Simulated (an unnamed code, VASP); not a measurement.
## Cs: VASP beside the unnamed code

```
Cs
1.0
    -3.12847    3.12847    3.12847
     3.12847   -3.12847    3.12847
     3.12847    3.12847   -3.12847
Cs
1
Cartesian
  0.0000 0.0000 0.0000
```

Alike in both runs: functional PBEsol; dispersion D3(BJ); k mesh 6 × 6 × 6; occupations methfessel-paxton of order 1, width 0.2 eV; no spin polarisation.

|  | VASP | unnamed code |
| --- | --- | --- |
| version | VASP 6.6.1 | unnamed code |
| potentials or method | VASP PAW PBE potentials, release 64 (Cs_sv), cutoff 500 eV | all-electron LAPW, scalar-relativistic |
| task | single point | atomic charges |

|  | VASP | unnamed code | unnamed code less VASP |
| --- | --- | --- | --- |
| gap on the k mesh at the Fermi level (eV) | none | none | - |
| pressure (GPa) | -0.3 | -0.3 | +0.01 |

VASP's potentials were made for PBE, not for PBEsol. A gap of «none» marks a metal or a gap that the smearing closes. The unnamed code ran all-electron here, and VASP with PAW potentials.

Spin-orbit coupling is off throughout.

How long it took:

|  | VASP | unnamed code |
| --- | --- | --- |
| wall time | not given | 1.5 s |
| run on | 1 core | 1 thread |
| processor | Intel Xeon 8259CL | Intel Xeon at 2.7 GHz |
| launch command | `mpirun -np 1 vasp_std > vasp.out` | `dft run input.yaml --threads 1 --pin off --max-ram 3072MiB --backend cpu --events-out ev --progress --plain --runs-dir out` |

Each run was timed once on a shared host, so it is rough. A run may also have computed things that aren't shown. The unnamed code was a development build.
